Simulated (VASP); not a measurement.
Input of a VASP 6.6.1 run:

The input INCAR:

```
PREC = Accurate
ENCUT = 500
EDIFF = 1E-6
ISMEAR = 0
SIGMA = 0.01
LREAL = F
LASPH = T
NELM = 120
ALGO = Normal
ISIF = 2
LWAVE = F
LCHARG = F
NBANDS = 12
GGA_COMPAT = F
```

The input KPOINTS:

```
Automatic mesh
0
Gamma
  16 16 16
```

File POSCAR:

```
Cr
1.0
   -1.3942485114      1.3942485114      1.3942485114
    1.3942485114     -1.3942485114      1.3942485114
    1.3942485114      1.3942485114     -1.3942485114
Cr
1
Direct
    0.0000000000      0.0000000000      0.0000000000
```

Potentials or basis: VASP PAW LDA potentials, release 64 (Cr_pv).

The run is started by

```sh
$ cat potpaw_LDA.64/Cr_pv/POTCAR > POTCAR
$ mpirun -np 1 vasp_std > vasp.out
```

Task: Estimate the pressure.

Result: 0.0 GPa.

Task: Predict the band gap on the k mesh.

Result: Zero (band 6 reaches 14.42 eV, above the bottom of band 7 at 10.72 eV).

Caveat: the run has no spin polarisation. Spin polarisation is off, so any magnetic state and its effect on volume and gap are missing.

The LDA single point behind this needed 26 s of wall time on one MPI rank of Intel Xeon 8259CL. The host was shared with other jobs, which can slow a run.
